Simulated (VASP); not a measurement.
A run of VASP 6.6.1:

The input INCAR:

```
  ALGO = Normal
  EDIFF = 1E-6
  ENCUT = 400
  GGA = PE
  GGA_COMPAT = F
  ISIF = 2
  ISMEAR = -1
  LASPH = T
  LCHARG = F
  LMAXMIX = 6
  LREAL = F
  LWAVE = F
  NBANDS = 34
  NELM = 200
  PREC = Accurate
  SIGMA = 0.1
```

The input KPOINTS:

```
k-points
0
Gamma
  3 3 2
```

POSCAR

```
Sr4La
1.0
    4.6935660000     -0.0180920000      0.0472850000
   -0.0180920000      4.7264350000     -0.0181790000
    0.0952350000     -0.0366160000      9.5145020000
Sr La
4 1
Direct
   -0.0341464285      0.0022793860      0.9512548372
    0.4301488047      0.5263519400      0.9822749489
    0.5056005277     -0.0527939403      0.6042043964
    1.0238860205      0.4685500717      0.3587588001
    0.4899917825      1.0625516546      0.2777856229
```

Potentials or basis: VASP PAW PBE potentials, release 64 (Sr_sv, La).

Command:

```sh
$ cat potpaw_PBE.64/Sr_sv/POTCAR potpaw_PBE.64/La/POTCAR > POTCAR
$ mpirun -np 1 vasp_std > vasp.out
```

Hardware: 1 thread of Intel(R) Xeon(R) Processor (Emerald Rapids), with other jobs on the host.

Question: How long does it take, and how much memory?

Answer: Run time: 80 s on 1 thread of Intel(R) Xeon(R) Processor (Emerald Rapids), with other jobs on the host, peak memory 0.26 GiB. Counts: scf iterations 16, k points 10.
